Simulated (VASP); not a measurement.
Here is a VASP 6.6.1 calculation.

File INCAR:

```
SYSTEM = Y
AGGAC = 1.0
AGGAX = 1.0
ALDAC = 0.0
ALDAX = 1.0
ALGO = Normal
EDIFF = 1E-6
ENCUT = 520
GGA = B5
ISIF = 2
ISMEAR = -1
LASPH = .True.
LCHARG = .False.
LREAL = .False.
LWAVE = .False.
NBANDS = 18
NELM = 60
PREC = Accurate
SIGMA = 0.1
```

Contents of KPOINTS:

```
k-points
0
Gamma
  8 8 8
  0 0 0
```

The input POSCAR:

```
Y
1.0
    0.0000000000      3.8908044374      3.8908044374
    3.8908044374      0.0000000000      3.8908044374
    3.8908044374      3.8908044374      0.0000000000
Y
2
Direct
    0.1250000000      0.1250000000      0.1250000000
    0.8750000000      0.8750000000      0.8750000000
```

Potentials or basis: VASP PAW PBE potentials, release 64 (Y_sv).

The run is started by

```bash
$ cat potpaw_PBE.64/Y_sv/POTCAR > POTCAR
$ mpirun -np 1 vasp_std > vasp.out
```

Question: What does it give for the band gap on the k mesh?

Answer: Zero (bands 11 and 12 overlap by 0.83 eV).

Question: Predict the pressure.

Answer: -0.3 GPa.

Caveat: the PAW data sets were made with another functional, which shifts forces and pressure a little.

Time and hardware: the BLYP single point behind this (2 atoms in its input) took 38 s (wall time) on one MPI rank of Intel Xeon 6975P-C (Granite Rapids). The host was shared, so the time is rough.
